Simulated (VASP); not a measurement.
# Ti (P6_3/mmc) in VASP: notebook

Ti is run at these levels: PBE; tasks: single point.

Program: VASP 6.6.1. These are calculated values, not measurements. Logs are shortened: lines on timing, memory, paths and dates and some standing lists are left out, and cuts for length are marked.

### 1 The cell of the first run

Symmetry: P6_3/mmc, No. 194, hexagonal system. Conventional cell: a = 3.095 Å, b = 3.095 Å, c = 4.453 Å, α = 90.00°, β = 90.00°, γ = 120.00°. Within 3.8 Å of Ti (site symmetry -6m2) lie 12 Ti at 2.85 to 3.10 Å.

### 2 Single point, PBE

File INCAR:

```
PREC = Accurate ; ENCUT = 500
EDIFF = 1E-6 ; ISMEAR = 0
SIGMA = 0.1 ; LREAL = False
LASPH = True ; NELM = 120
ALGO = Normal ; ISIF = 2
LWAVE = False ; LCHARG = False
GGA = PE ; NBANDS = 19
GGA_COMPAT = False
```

File KPOINTS:

```
regular mesh
0
Gamma
  12 12 8
```

File POSCAR:

```
Ti
1.0
    3.0950015819      0.0000000000      0.0000000000
   -1.5475007910      2.6803499947      0.0000000000
    0.0000000000      0.0000000000      4.4530692757
Ti
2
Direct
    0.6666666667      0.3333333333      0.2500000000
    0.3333333333      0.6666666667      0.7500000000
```

Potentials or basis: VASP PAW PBE potentials, release 64 (Ti_sv).

Launch:

```bash
cat potpaw_PBE.64/Ti_sv/POTCAR > POTCAR
mpirun -np 1 vasp_std > vasp.out
```

OUTCAR:

```text
PREC = Accurate
   ENCUT = 500
   EDIFF = 1E-6
   ISMEAR = 0
   LREAL = False
   LASPH = True
   NELM = 120
   ISIF = 2
   GGA = PE

 ion  position               nearest neighbor table
   1  0.667  0.333  0.250-   2 2.85   2 2.85   2 2.85   2 2.85   2 2.85   2 2.85
   2  0.333  0.667  0.750-   1 2.85   1 2.85   1 2.85   1 2.85   1 2.85   1 2.85

  LATTYP: Found a hexagonal cell.
 ALAT       =     3.0950015819
 C/A-ratio  =     1.4387938610

  Lattice vectors:

 A1 = (   3.0950015819,   0.0000000000,   0.0000000000)
 A2 = (  -1.5475007910,   2.6803499947,   0.0000000000)
 A3 = (   0.0000000000,   0.0000000000,   4.4530692757)

Analysis of symmetry for initial positions (statically):
=====================================================================
 Subroutine PRICEL returns:
 Original cell was already a primitive cell.

 Routine SETGRP: Setting up the symmetry group for a
 hexagonal supercell.

 Subroutine GETGRP returns: Found 24 space group operations
 (whereof 12 operations were pure point group operations)
 out of a pool of 24 trial point group operations.

The static configuration has the point symmetry D_3d.
 The point group associated with its full space group is D_6h.

Analysis of symmetry for dynamics (positions and initial velocities):
=====================================================================
 Subroutine PRICEL returns:
 Original cell was already a primitive cell.

 Routine SETGRP: Setting up the symmetry group for a
 hexagonal supercell.

 Subroutine GETGRP returns: Found 24 space group operations
 (whereof 12 operations were pure point group operations)
 out of a pool of 24 trial point group operations.

The dynamic configuration has the point symmetry D_3d.
 The point group associated with its full space group is D_6h.

 Subroutine INISYM returns: Found 24 space group operations
 (whereof 12 operations are pure point group operations),
 and found     1 'primitive' translations

----------------------------------------------------------------------------------------

                                     Primitive cell

  volume of cell :      36.9413

  direct lattice vectors                    reciprocal lattice vectors
     3.095001582  0.000000000  0.000000000     0.323101612  0.186542803  0.000000000
[... 80 lines left out ...]
   ISPIN  =      1    spin polarized calculation?
   LNONCOLLINEAR =      F non collinear calculations
   LSORBIT =      F    spin-orbit coupling
   LASPH  =      T    aspherical Exc in radial PAW
   ENCUT  =  500.0 eV  36.75 Ry    6.06 a.u.   5.64  5.64  8.12*2*pi/ulx,y,z
   NELM   =    120;   NELMIN=  2; NELMDL= -5     # of ELM steps
   EDIFF  = 0.1E-05   stopping-criterion for ELM
   LREAL  =      F    real-space projection
   EDIFFG = 0.1E-04   stopping-criterion for IOM
   NSW    =      0    number of steps for IOM
   IBRION =     -1    ionic relax: 0-MD 1-quasi-New 2-CG
   NFREE  =      0    steps in history (QN), initial steepest desc. (CG)
   ISIF   =      2    stress and relaxation
   ISYM   =      2    0-nonsym 1-usesym 2-fastsym
   POTIM  = 0.5000    time-step for ionic-motion
   TEBEG  =    0.0;   TEEND  =   0.0 temperature during run
   PSTRESS=    0.0 pullay stress
   NELECT =      24.0000    total number of electrons
   NUPDOWN=      -1.0000    fix difference up-down
   EMIN   =  10.00;   EMAX   =-10.00  energy-range for DOS
   EFERMI =   0.00;   METHOD = LEGACY
   ISMEAR =     0;   SIGMA  =   0.10  broadening in eV -4-tet -1-fermi 0-gaus
   EFERMI_NEDOS =   21; number of points for ismear=-14 and -15
   IALGO  =     38    algorithm
   IMIX   =      4    mixing-type and parameters
     AMIX     =   0.40;   BMIX     =  1.00
     AMIX_MAG =   1.60;   BMIX_MAG =  1.00
  volume/ion in A,a.u.               =      18.47       124.65
  Fermi-wavevector in a.u.,A,eV,Ry     =   1.417886  2.679416 27.353160  2.010401
  Thomas-Fermi vector in A             =   2.539069
   LORBIT       =      0    0 simple, 1 ext, 2 COOP (PROOUT), +10 PAW based schemes
   GGA     = PE    functional components
   LHFCALC =     F    Hartree Fock is set to
   AEXX    =    0.0000 exact exchange contribution
   IVDW    =     0    specifies the selected vdW correction
   LEPSILON=     F    determine dielectric tensor
   LRPA    =     F    only Hartree local field effects (RPA)
 non-spin polarized calculation
 Gauss-broadening in eV      SIGMA  =   0.10
  energy-cutoff  :      500.00
  volume of cell :       36.94
 maximum number of plane-waves:       970
 NGX is ok and might be reduce to    24

 number of electron      23.9999990 magnetization

 Free energy of the ion-electron system (eV)
  ---------------------------------------------------
  ext. energy  EPLUGINS =         0.00000000
  ---------------------------------------------------
  free energy    TOTEN  =       -15.56517209 eV

  energy without entropy =      -15.55195654  energy(sigma->0) =      -15.55856431

 E-fermi :   7.7163     XC(G=0): -11.2039

 val. band max:        7.7124359468   @ k =   0.0833   0.0833   0.1250
 cond. band min:       7.7194224316   @ k =   0.3333   0.2500   0.3750
 fundamental gap:      0.0069864848
 Fermi energy:         7.7163494076

 k-point     1 :       0.0000    0.0000    0.0000
  band No.  band energies     occupation
      1     -49.2893      2.00000
      2     -49.1412      2.00000
      3     -25.8715      2.00000
      4     -25.3349      2.00000
      5     -25.3349      2.00000
      6     -25.2010      2.00000
[... 505 lines left out ...]
      6     -25.4081      2.00000
[... 11 lines left out ...]
     18      10.3500      0.00000
     19      11.0310      0.00000

 [... further k-points ...]

------------------------ aborting loop because EDIFF is reached ----------------------------------------

  FORCE on cell =-STRESS in cart. coord.  units (eV):
  Direction    XX          YY          ZZ          XY          YZ          ZX
  --------------------------------------------------------------------------------------
  -------------------------------------------------------------------------------------
  Total       -1.9947230     -1.9947230     -0.0582996      0.0000000     -0.0000000     -0.0000000
  in kB      -86.5129964    -86.5129964     -2.5285081      0.0000000     -0.0000000     -0.0000000
  external PRESSURE =     -58.5181670 kB  Pullay stress =       0.0000000 kB

 VOLUME and BASIS-vectors are now :
 -----------------------------------------------------------------------------
  energy-cutoff  :      500.00
  volume of cell :       36.94
      direct lattice vectors                 reciprocal lattice vectors
     3.095001582  0.000000000  0.000000000     0.323101612  0.186542803  0.000000000
    -1.547500791  2.680349995  0.000000000     0.000000000  0.373085605  0.000000000
     0.000000000  0.000000000  4.453069276     0.000000000  0.000000000  0.224564214

 POSITION                                       TOTAL-FORCE (eV/Angst)
 -----------------------------------------------------------------------------------
      1.54750      0.89345      1.11327         0.000000      0.000000      0.000000
     -0.00000      1.78690      3.33980        -0.000000     -0.000000      0.000000
 -----------------------------------------------------------------------------------
    total drift:                               -0.000000      0.000000     -0.000000

  FREE ENERGIE OF THE ION-ELECTRON SYSTEM (eV)
  ---------------------------------------------------
  free  energy   TOTEN  =       -15.5651720867 eV

  energy  without entropy=      -15.5519565398  energy(sigma->0) =      -15.55856431
```

It took 33 s on 1 thread of Intel Xeon (Emerald Rapids), shared host; peak memory 0.18 GiB.

What came out:

| Quantity | Value |
| --- | --- |
| Free energy | -15.5652 eV |
| Pressure | -5.9 GPa |
| Band gap on the k mesh | zero (bands 12 and 13 overlap by 0.99 eV) |

Stress tensor (GPa, compression positive):
```
-8.65  0.00  0.00
 0.00 -8.65  0.00
 0.00  0.00 -0.25
```

Caveat: the stress differs along the axes, from -9 to -0 GPa.

### 3 Single point, PBE

This run uses another cell than the first one, of 18.12 Å³/atom.

File INCAR:

```
ALGO = Normal ; EDIFF = 1E-6
ENCUT = 500 ; GGA = PE
GGA_COMPAT = False ; ISIF = 2
ISMEAR = 0 ; LASPH = True
LCHARG = False ; LREAL = False
LWAVE = False ; NBANDS = 19
NELM = 120 ; PREC = Accurate
SIGMA = 0.1
```

File KPOINTS:

```
k-points
0
Gamma
  12 12 8
```

POSCAR, as its differences from that of step 2:

```diff
@@ -4,3 +4,3 @@
    -1.5475007910      2.6803499947      0.0000000000
-    0.0000000000      0.0000000000      4.4530692757
+    0.0000000000      0.0000000000      4.3696688162
 Ti
```

Potentials or basis: VASP PAW PBE potentials, release 64 (Ti_sv).

Launch:

```bash
cat potpaw_PBE.64/Ti_sv/POTCAR > POTCAR
mpirun -np 1 vasp_std > vasp.out
```

OUTCAR:

```text
EDIFF = 1E-6
   ENCUT = 500
   GGA = PE
   ISIF = 2
   ISMEAR = 0
   LASPH = True
   LREAL = False
   NELM = 120
   PREC = Accurate

 ion  position               nearest neighbor table
   1  0.667  0.333  0.250-   2 2.82   2 2.82   2 2.82   2 2.82   2 2.82   2 2.82
   2  0.333  0.667  0.750-   1 2.82   1 2.82   1 2.82   1 2.82   1 2.82   1 2.82

  LATTYP: Found a hexagonal cell.
 ALAT       =     3.0950015819
 C/A-ratio  =     1.4118470381

  Lattice vectors:

[... 717 lines left out ...]

------------------------ aborting loop because EDIFF is reached ----------------------------------------

  FORCE on cell =-STRESS in cart. coord.  units (eV):
  Direction    XX          YY          ZZ          XY          YZ          ZX
  --------------------------------------------------------------------------------------
  -------------------------------------------------------------------------------------
  Total       -1.6601572     -1.6601572      0.5993239      0.0000000      0.0000000      0.0000000
  in kB      -73.3768207    -73.3768207     26.4893469      0.0000000      0.0000000      0.0000000
  external PRESSURE =     -40.0880981 kB  Pullay stress =       0.0000000 kB

 VOLUME and BASIS-vectors are now :
 -----------------------------------------------------------------------------
  energy-cutoff  :      500.00
  volume of cell :       36.25
      direct lattice vectors                 reciprocal lattice vectors
     3.095001582  0.000000000  0.000000000     0.323101612  0.186542803  0.000000000
    -1.547500791  2.680349995  0.000000000     0.000000000  0.373085605  0.000000000
     0.000000000  0.000000000  4.369668816     0.000000000  0.000000000  0.228850296

 POSITION                                       TOTAL-FORCE (eV/Angst)
 -----------------------------------------------------------------------------------
      1.54750      0.89345      1.09242         0.000000      0.000000      0.000000
     -0.00000      1.78690      3.27725        -0.000000     -0.000000      0.000000
 -----------------------------------------------------------------------------------
    total drift:                               -0.000000      0.000000     -0.000000

  FREE ENERGIE OF THE ION-ELECTRON SYSTEM (eV)
  ---------------------------------------------------
  free  energy   TOTEN  =       -15.5596823321 eV

  energy  without entropy=      -15.5467041627  energy(sigma->0) =      -15.55319325
```

OSZICAR:

```text
N       E                     dE             d eps       ncg     rms          rms(c)
DAV:   1     0.262833245532E+03    0.26283E+03   -0.12823E+04  3626   0.152E+03
DAV:   2     0.127987420367E+02   -0.25003E+03   -0.24572E+03  3706   0.437E+02
DAV:   3    -0.164500133631E+02   -0.29249E+02   -0.28904E+02  6821   0.123E+02
DAV:   4    -0.176838136200E+02   -0.12338E+01   -0.12319E+01  4197   0.265E+01
DAV:   5    -0.177452625421E+02   -0.61449E-01   -0.61437E-01  5431   0.417E+00    0.115E+01
DAV:   6    -0.155543949907E+02    0.21909E+01   -0.84548E+00  4265   0.281E+01    0.277E+00
DAV:   7    -0.155443828364E+02    0.10012E-01   -0.66795E-01  5423   0.576E+00    0.203E+00
DAV:   8    -0.155684194279E+02   -0.24037E-01   -0.20542E-01  4110   0.521E+00    0.721E-01
DAV:   9    -0.155593362177E+02    0.90832E-02   -0.50494E-02  4118   0.221E+00    0.628E-02
DAV:  10    -0.155596098184E+02   -0.27360E-03   -0.24197E-03  5190   0.309E-01    0.815E-02
DAV:  11    -0.155596887723E+02   -0.78954E-04   -0.22572E-04  4292   0.916E-02    0.326E-02
DAV:  12    -0.155596823697E+02    0.64025E-05   -0.20074E-05  4883   0.366E-02    0.141E-02
DAV:  13    -0.155596823321E+02    0.37629E-07   -0.57094E-06  3807   0.222E-02
   1 F= -.15559682E+02 E0= -.15553193E+02  d E =-.129782E-01
```

stdout:

```text
POSCAR found type information on POSCAR Ti
 POSCAR found :  1 types and       2 ions
 scaLAPACK will be used
 LDA part: xc-table for (Slater+PW92), standard interpolation
 POSCAR, INCAR and KPOINTS ok, starting setup
 FFT: planning ... GRIDC
 FFT: planning ... GRID_SOFT
 FFT: planning ... GRID
 WAVECAR not read
 entering main loop
```

Wall time 61 s (1 thread of Intel Xeon 8481C, shared host); peak memory 0.18 GiB.

What came out:

* Free energy: -15.5597 eV
* Pressure: -4.0 GPa
* Band gap on the k mesh: zero (bands 12 and 13 overlap by 0.96 eV)

Stress tensor (GPa, compression positive):
```
-7.34  0.00  0.00
 0.00 -7.34  0.00
 0.00  0.00  2.65
```

Levels at points of the mesh, in eV from the Fermi level:
```
           k point  band 9  band 10  band 11  band 12  band 13  band 14  band 15  band 16
(0.00, 0.00, 0.00)   -6.09    -2.55     0.59     0.59     1.02     1.02     1.25     1.25
(0.50, 0.00, 0.00)   -2.44    -2.13    -1.57    -1.04    -0.02     0.99     1.58     2.76
(0.00, 0.00, 0.50)   -4.02    -4.02     0.29     0.29     0.29     0.29     0.53     0.53
(0.50, 0.00, 0.50)   -2.40    -2.40    -0.56    -0.56     1.19     1.19     1.33     1.33
```

Caveat: the stress differs along the axes, from -7 to 3 GPa.
